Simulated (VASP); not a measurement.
# LaH (Fm-3m) in VASP: further runs

LaH is run at these levels: PBE; tasks: single point, relaxation of cell and atoms.

Program: VASP 6.6.1. These are calculated values, not measurements. Logs are shortened: lines on timing, memory, paths and dates and some standing lists are left out, and cuts for length are marked.

## Step 1: The cell of the first run

It takes space group Fm-3m (No. 225, cubic). The conventional cell has a = 5.265 Å, b = 5.265 Å, c = 5.265 Å, α = 90.00°, β = 90.00°, γ = 90.00°. La (site symmetry m-3m) has 6 H at 2.63 Å within 3.5 Å. Within 3.5 Å of H (site symmetry m-3m) lie 6 La at 2.63 Å.

## Step 2: Single point, PBE

INCAR

```
SYSTEM = LaH
ALGO = Fast
EDIFF = 1E-6
ENCUT = 520
GGA = PE
ISIF = 2
ISMEAR = 0
LASPH = .TRUE.
LCHARG = .FALSE.
LREAL = .FALSE.
LWAVE = .FALSE.
NBANDS = 34
NELM = 100
PREC = Accurate
SIGMA = 0.2
```

KPOINTS

```
k-points
0
G
  6 4 4
  0 0 0
```

POSCAR

```
LaH
1.0
   -2.6323522769      0.0000000000     -2.6323522769
   -2.6323522769     -5.2647045538      2.6323522769
   -2.6323522769      5.2647045538      2.6323522769
La H
4 4
Direct
    0.5000000000      0.5000000000      1.0000000000
    1.0000000000      0.0000000000      0.0000000000
    0.0000000000      0.5000000000      0.5000000000
    0.5000000000      1.0000000000      0.5000000000
    0.0000000000      0.7500000000      0.2500000000
    0.5000000000      0.2500000000      0.2500000000
    0.5000000000      0.7500000000      0.7500000000
    0.0000000000      0.2500000000      0.7500000000
```

Potentials or basis: VASP PAW PBE potentials, release 64 (La, H).

Started as:

```sh
cat potpaw_PBE.64/La/POTCAR potpaw_PBE.64/H/POTCAR > POTCAR
mpirun -np 1 vasp_std > vasp.out
```

OUTCAR:

```text
SYSTEM = LaH
   EDIFF = 1E-6
   ENCUT = 520
   GGA = PE
   ISIF = 2
   ISMEAR = 0
   LASPH = .TRUE.
   LREAL = .FALSE.
   NELM = 100
   PREC = Accurate

 ion  position               nearest neighbor table
   1  0.500  0.500  0.000-
   2  0.000  0.000  0.000-
   3  0.000  0.500  0.500-
   4  0.500  0.000  0.500-
   5  0.000  0.750  0.250-
   6  0.500  0.250  0.250-
   7  0.500  0.750  0.750-
   8  0.000  0.250  0.750-

  LATTYP: Found a base centered orthorhombic cell.
 ALAT       =     7.4454165819
 B/A-ratio  =     1.4142135624
 C/A-ratio  =     0.5000000000

  Lattice vectors:

 A1 = (  -2.6323522769,  -5.2647045538,   2.6323522769)
 A2 = (  -2.6323522769,   5.2647045538,   2.6323522769)
 A3 = (  -2.6323522769,   0.0000000000,  -2.6323522769)

Analysis of symmetry for initial positions (statically):
=====================================================================
 Subroutine PRICEL returns following result:

  LATTYP: Found a face centered cubic cell.
 ALAT       =     5.2647045538

  Lattice vectors:

 A1 = (   0.0000000000,  -2.6323522769,   2.6323522769)
 A2 = (  -2.6323522769,   0.0000000000,   2.6323522769)
 A3 = (  -2.6323522769,  -2.6323522769,   0.0000000000)

   4 primitive cells build up your supercell.

 Routine SETGRP: Setting up the symmetry group for a
 base centered orthorhombic supercell.

 Subroutine GETGRP returns: Found  8 space group operations
 (whereof  8 operations were pure point group operations)
 out of a pool of  8 trial point group operations.

The static configuration has the point symmetry D_2h.

Analysis of symmetry for dynamics (positions and initial velocities):
=====================================================================
 Subroutine PRICEL returns following result:

  LATTYP: Found a face centered cubic cell.
 ALAT       =     5.2647045538

  Lattice vectors:

 A1 = (   0.0000000000,  -2.6323522769,   2.6323522769)
 A2 = (  -2.6323522769,   0.0000000000,   2.6323522769)
 A3 = (  -2.6323522769,  -2.6323522769,   0.0000000000)

   4 primitive cells build up your supercell.

 Routine SETGRP: Setting up the symmetry group for a
 base centered orthorhombic supercell.

 Subroutine GETGRP returns: Found  8 space group operations
 (whereof  8 operations were pure point group operations)
 out of a pool of  8 trial point group operations.

The dynamic configuration has the point symmetry D_2h.

 Subroutine INISYM returns: Found  8 space group operations
 (whereof  8 operations are pure point group operations),
 and found     4 'primitive' translations

----------------------------------------------------------------------------------------

                                     Primitive cell

  volume of cell :      36.4806

  direct lattice vectors                    reciprocal lattice vectors
     0.000000000 -2.632352277  2.632352277     0.189944182 -0.189944182  0.189944182
    -2.632352277  0.000000000  2.632352277    -0.189944182  0.189944182  0.189944182
    -2.632352277 -2.632352277  0.000000000    -0.189944182 -0.189944182 -0.189944182

  length of vectors
     3.722708291  3.722708291  3.722708291     0.328992974  0.328992974  0.328992974

  position of ions in fractional coordinates (direct lattice)
     0.000000000  0.000000000  0.000000000
     0.500000000  0.500000000  0.500000000

  ion indices of the primitive-cell ions
   primitive index   ion index
                 1           1
                 2           6

----------------------------------------------------------------------------------------

 KPOINTS: k-points

Automatic generation of k-mesh.
 Grid dimensions read from file:
 generate k-points for:    6    4    4

 Generating k-lattice:

  Cartesian coordinates                     Fractional coordinates (reciprocal lattice)
    -0.031657364  0.000000000 -0.031657364     0.166666667  0.000000000  0.000000000
    -0.023743023 -0.023743023  0.023743023     0.000000000  0.250000000  0.000000000
    -0.023743023  0.023743023  0.023743023     0.000000000  0.000000000  0.250000000

  Length of vectors
     0.044770273  0.041124122  0.041124122

  Shift w.r.t. Gamma in fractional coordinates (k-lattice)
     0.000000000  0.000000000  0.000000000

 Subroutine IBZKPT returns following result:
 ===========================================

 Found     28 irreducible k-points:

 Following reciprocal coordinates:
            Coordinates               Weight
  0.000000  0.000000  0.000000      1.000000
  0.166667  0.000000  0.000000      2.000000
  0.333333  0.000000  0.000000      2.000000
  0.500000  0.000000  0.000000      1.000000
  0.000000  0.250000  0.000000      4.000000
  0.166667  0.250000 -0.000000      8.000000
[... 16 lines left out ...]
  0.333333 -0.250000  0.250000      4.000000
  0.500000 -0.250000  0.250000      2.000000
 [... further k-points ...]
   k-points           NKPTS =     28   k-points in BZ     NKDIM =     28   number of bands    NBANDS=     34
   number of dos      NEDOS =    301   number of ions     NIONS =      8
   total plane-waves  NPLWV =  64512
   dimension x,y,z NGX =    28 NGY =   48 NGZ =   48
   dimension x,y,z NGXF=    56 NGYF=   96 NGZF=   96
   ions per type =               4   4
   NGX,Y,Z   is equivalent  to a cutoff of  12.50, 12.38, 12.38 a.u.
   NGXF,Y,Z  is equivalent  to a cutoff of  25.01, 24.75, 24.75 a.u.
 SYSTEM =  LaH
   PREC   = accura    normal or accurate (medium, high low for compatibility)
   ISTART =      0    job   : 0-new  1-cont  2-samecut
   ICHARG =      2    charge: 1-file 2-atom 10-const
   ISPIN  =      1    spin polarized calculation?
   LNONCOLLINEAR =      F non collinear calculations
   LSORBIT =      F    spin-orbit coupling
   LASPH  =      T    aspherical Exc in radial PAW
   ENCUT  =  520.0 eV  38.22 Ry    6.18 a.u.   6.92 11.99 11.99*2*pi/ulx,y,z
   NELM   =    100;   NELMIN=  2; NELMDL= -5     # of ELM steps
   EDIFF  = 0.1E-05   stopping-criterion for ELM
   LREAL  =      F    real-space projection
   EDIFFG = 0.1E-04   stopping-criterion for IOM
   NSW    =      0    number of steps for IOM
   IBRION =     -1    ionic relax: 0-MD 1-quasi-New 2-CG
   NFREE  =      0    steps in history (QN), initial steepest desc. (CG)
   ISIF   =      2    stress and relaxation
   ISYM   =      2    0-nonsym 1-usesym 2-fastsym
   POTIM  = 0.5000    time-step for ionic-motion
   TEBEG  =    0.0;   TEEND  =   0.0 temperature during run
   PSTRESS=    0.0 pullay stress
   NELECT =      48.0000    total number of electrons
   NUPDOWN=      -1.0000    fix difference up-down
   EMIN   =  10.00;   EMAX   =-10.00  energy-range for DOS
   EFERMI =   0.00;   METHOD = LEGACY
   ISMEAR =     0;   SIGMA  =   0.20  broadening in eV -4-tet -1-fermi 0-gaus
   EFERMI_NEDOS =   21; number of points for ismear=-14 and -15
   IALGO  =     68    algorithm
   IMIX   =      4    mixing-type and parameters
     AMIX     =   0.40;   BMIX     =  1.00
     AMIX_MAG =   1.60;   BMIX_MAG =  1.00
  volume/ion in A,a.u.               =      18.24       123.09
  Fermi-wavevector in a.u.,A,eV,Ry     =   1.130094  2.135568 17.376170  1.277112
  Thomas-Fermi vector in A             =   2.266789
   LORBIT       =      0    0 simple, 1 ext, 2 COOP (PROOUT), +10 PAW based schemes
   GGA     = PE    functional components
   LHFCALC =     F    Hartree Fock is set to
   AEXX    =    0.0000 exact exchange contribution
   IVDW    =     0    specifies the selected vdW correction
   LEPSILON=     F    determine dielectric tensor
   LRPA    =     F    only Hartree local field effects (RPA)
 non-spin polarized calculation
 RMM-DIIS sequential band-by-band and
 Gauss-broadening in eV      SIGMA  =   0.20
  energy-cutoff  :      520.00
  volume of cell :      145.92
 maximum number of plane-waves:      3954
 NGX is ok and might be reduce to    28

 number of electron      47.9999993 magnetization

 Free energy of the ion-electron system (eV)
  ---------------------------------------------------
  ext. energy  EPLUGINS =         0.00000000
  ---------------------------------------------------
  free energy    TOTEN  =       -36.54577563 eV

  energy without entropy =      -36.45558963  energy(sigma->0) =      -36.50068263

 E-fermi :   8.6282     XC(G=0): -10.0469

 val. band max:        8.6150902528   @ k =   0.1667   0.5000   0.5000
 cond. band min:       8.6347873884   @ k =   0.3333   0.2500  -0.0000
 fundamental gap:      0.0196971356
 Fermi energy:         8.6282120429

 k-point     1 :       0.0000    0.0000    0.0000
  band No.  band energies     occupation
      1     -24.3481      2.00000
      2     -24.1277      2.00000
      3     -24.1277      2.00000
      4     -24.0575      2.00000
      5      -8.8936      2.00000
      6      -8.8936      2.00000
[... 26 lines left out ...]
     33      10.2936      0.00000
     34      10.3801      0.00000

 k-point     2 :       0.1667    0.0000    0.0000
  band No.  band energies     occupation
      1     -24.3112      2.00000
      2     -24.1100      2.00000
      3     -24.1100      2.00000
      4     -24.0582      2.00000
      5      -8.7889      2.00000
      6      -8.7889      2.00000
[... 26 lines left out ...]
     33      10.3272      0.00000
     34      10.3640      0.00000

 k-point     3 :       0.3333    0.0000    0.0000
  band No.  band energies     occupation
      1     -24.2219      2.00000
      2     -24.0742      2.00000
      3     -24.0742      2.00000
      4     -24.0742      2.00000
      5      -8.5189      2.00000
      6      -8.5189      2.00000
[... 26 lines left out ...]
     33      10.1584      0.00000
     34      10.4327      0.00000

 k-point     4 :       0.5000    0.0000    0.0000
  band No.  band energies     occupation
      1     -24.1296      2.00000
      2     -24.1296      2.00000
      3     -24.0562      2.00000
      4     -24.0562      2.00000
      5      -8.4674      2.00000
      6      -8.4674      2.00000
[... 26 lines left out ...]
     33      10.2553      0.00000
     34      10.3649      0.00000

 k-point     5 :       0.0000    0.2500    0.0000
  band No.  band energies     occupation
      1     -24.3168      2.00000
      2     -24.1610      2.00000
      3     -24.1176      2.00000
      4     -24.0680      2.00000
      5      -8.7953      2.00000
      6      -8.6888      2.00000
[... 621 lines left out ...]
 k-point    22 :       0.1667   -0.2500    0.2500
  band No.  band energies     occupation
      1     -24.2746      2.00000
      2     -24.1109      2.00000
      3     -24.1109      2.00000
      4     -24.0957      2.00000
      5      -8.6609      2.00000
      6      -8.6609      2.00000
[... 26 lines left out ...]
     33      10.3093      0.00000
     34      10.3984      0.00000

 k-point    23 :       0.3333   -0.2500    0.2500
  band No.  band energies     occupation
      1     -24.1998      2.00000
      2     -24.0954      2.00000
      3     -24.0750      2.00000
      4     -24.0750      2.00000
      5      -8.6817      2.00000
      6      -8.5557      2.00000
[... 26 lines left out ...]
     33      10.3401      0.00000
     34      10.3582      0.00000

 k-point    24 :       0.5000   -0.2500    0.2500
  band No.  band energies     occupation
      1     -24.1287      2.00000
      2     -24.1287      2.00000
      3     -24.0568      2.00000
      4     -24.0568      2.00000
      5      -8.7280      2.00000
      6      -8.7280      2.00000
[... 26 lines left out ...]
     33      10.3620      0.00000
     34      10.4138      0.00000

 [... further k-points ...]

------------------------ aborting loop because EDIFF is reached ----------------------------------------

  FORCE on cell =-STRESS in cart. coord.  units (eV):
  Direction    XX          YY          ZZ          XY          YZ          ZX
  --------------------------------------------------------------------------------------
  -------------------------------------------------------------------------------------
  Total        0.0404315      0.0194447      0.0404315      0.0000000     -0.0000000      0.1690988
  in kB        0.4439242      0.2134964      0.4439242      0.0000000     -0.0000000      1.8566457
  external PRESSURE =       0.3671149 kB  Pullay stress =       0.0000000 kB

 VOLUME and BASIS-vectors are now :
 -----------------------------------------------------------------------------
  energy-cutoff  :      520.00
  volume of cell :      145.92
      direct lattice vectors                 reciprocal lattice vectors
    -2.632352277  0.000000000 -2.632352277    -0.189944182  0.000000000 -0.189944182
    -2.632352277 -5.264704554  2.632352277    -0.094972091 -0.094972091  0.094972091
    -2.632352277  5.264704554  2.632352277    -0.094972091  0.094972091  0.094972091

 POSITION                                       TOTAL-FORCE (eV/Angst)
 -----------------------------------------------------------------------------------
     -2.63235     -2.63235      0.00000         0.000000     -0.000000      0.000000
      0.00000      0.00000      0.00000         0.000000      0.000000      0.000000
     -2.63235      0.00000      2.63235        -0.000000     -0.000000     -0.000000
     -2.63235      2.63235      0.00000        -0.000000     -0.000000     -0.000000
     -2.63235     -2.63235      2.63235         0.000000      0.000000     -0.000000
     -2.63235      0.00000      0.00000         0.000000      0.000000      0.000000
     -5.26470      0.00000      2.63235         0.000000      0.000000     -0.000000
     -2.63235      2.63235      2.63235         0.000000      0.000000     -0.000000
 -----------------------------------------------------------------------------------
    total drift:                               -0.000000      0.000000      0.000000

  FREE ENERGIE OF THE ION-ELECTRON SYSTEM (eV)
  ---------------------------------------------------
  free  energy   TOTEN  =       -36.5457756319 eV

  energy  without entropy=      -36.4555896323  energy(sigma->0) =      -36.50068263
```

Run time: 7 min. Hardware: 1 thread of Oxide Virtual Turin-like, shared host; peak memory 0.29 GiB.

Results:

```
Free energy            : -36.5458 eV
Pressure               : 0.0 GPa
Band gap on the k mesh : zero (bands 24 and 25 overlap by 0.80 eV)
```

Caveat: spin-orbit coupling is left out, which moves the levels of the heavy elements.

(Continued in part 2 of 2.)

The gap in the log of VASP goes by the Fermi energy; the results here count the filled bands.